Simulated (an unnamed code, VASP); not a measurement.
**SiO2 in VASP and in the unnamed code**

INCAR

```
SYSTEM = SiO2
ALGO = Normal ; EDIFF = 1E-7
EDIFFG = -0.002 ; ENCUT = 600
GGA_COMPAT = .False. ; IBRION = 2
ISIF = 3 ; ISMEAR = 0
LASPH = .True. ; LCHARG = .False.
LREAL = .False. ; LWAVE = .False.
NELM = 120 ; NELMIN = 4
NSW = 100 ; PREC = Accurate
SIGMA = 0.02
```

Contents of KPOINTS:

```
k-points
0
Gamma
  9 9 6
  0 0 0
```

File POSCAR:

```
SiO2
1.0
    4.8900266846      0.0000000000      0.0000000000
   -2.4450133423      4.2348873340      0.0000000000
    0.0000000000      0.0000000000      5.3750399176
Si O
3 6
Direct
    0.5335656874      0.0000000000      0.3333333333
    0.0000000000      0.5335656874      0.6666666667
    0.4664343126      0.4664343126      0.0000000000
    0.4117549722      0.1389982798      0.1147140949
    0.8610017202      0.2727566924      0.4480474282
    0.7272433076      0.5882450278      0.7813807615
    0.1389982798      0.4117549722      0.8852859051
    0.2727566924      0.8610017202      0.5519525718
    0.5882450278      0.7272433076      0.2186192385
```

Input for the unnamed code:

```yaml
crystal:
  lattice:
    - [4.8900266846, 0.0, 0.0]
    - [-2.4450133423, 4.234887334, 0.0]
    - [0.0, 0.0, 5.3750399176]
  atoms:
    - { symbol: Si, position: [0.5335656874, 0.0, 0.3333333333] }
    - { symbol: Si, position: [0.0, 0.5335656874, 0.6666666667] }
    - { symbol: Si, position: [0.4664343126, 0.4664343126, 0.0] }
    - { symbol: O, position: [0.4117549722, 0.1389982798, 0.1147140949] }
    - { symbol: O, position: [0.8610017202, 0.2727566924, 0.4480474282] }
    - { symbol: O, position: [0.7272433076, 0.5882450278, 0.7813807615] }
    - { symbol: O, position: [0.1389982798, 0.4117549722, 0.8852859051] }
    - { symbol: O, position: [0.2727566924, 0.8610017202, 0.5519525718] }
    - { symbol: O, position: [0.5882450278, 0.7272433076, 0.2186192385] }
basis:
  ecutwfc: 420
kpoints:
  mp_grid: { grid: [9, 9, 6] }
hamiltonian:
  xc: lda
  pseudopotentials: { kind: paw, paw: { folder: soft_1 } }
scf:
  occupations: { method: gaussian, width: 0.02 }
output:
  forces: true
  stress: true
  eigenvalues: true
relax:
  adjacent_minimum: "off"
  f_tol: 0.002
  max_steps: 80
  cell: { stress_tol: 0.02 }
```

Alike in both runs: task relaxation of cell and atoms; functional LDA; k mesh 9 × 9 × 6; occupations gaussian, width 0.02 eV; no spin polarisation.

|  | VASP | unnamed code |
| --- | --- | --- |
| version | VASP 6.6.1 | unnamed code |
| potentials or method | VASP PAW LDA potentials, release 64 (Si, O), cutoff 600 eV | scalar-relativistic, plane waves, PAW |
| valence electrons in the cell | 48 | 48 |

VASP gave:

* gap on the k mesh at the Fermi level, each at its own relaxed structure (eV): 5.83
* relaxed volume (Å³/atom): 12.19
* relaxed cell length with the largest relative difference (Å): 4.860

Problem. What did the unnamed code give for the same quantities?

Solution. gap on the k mesh at the Fermi level, each at its own relaxed structure (eV): 5.83; relaxed volume (Å³/atom): 12.23; relaxed cell length with the largest relative difference (Å): 4.866.

The unnamed code warns that its potentials were made for another functional, while VASP's fit it. LDA's correlation is that of Perdew and Zunger in VASP and of Perdew and Wang (1992) in the unnamed code.

How long it took:

- unnamed code: 29 s of wall time on 8 threads of an Intel Xeon Platinum 8488C (Sapphire Rapids), started by `dft run input.yaml --threads 8 --pin off --max-ram 24576MiB --backend cpu --events-out ev --progress --plain --runs-dir out`.

Each run was timed once on a host shared with other jobs, which can slow it. The unnamed code's time covers its whole relaxation, of 9 steps. The unnamed code was a development build. These times show the scale of the cost.
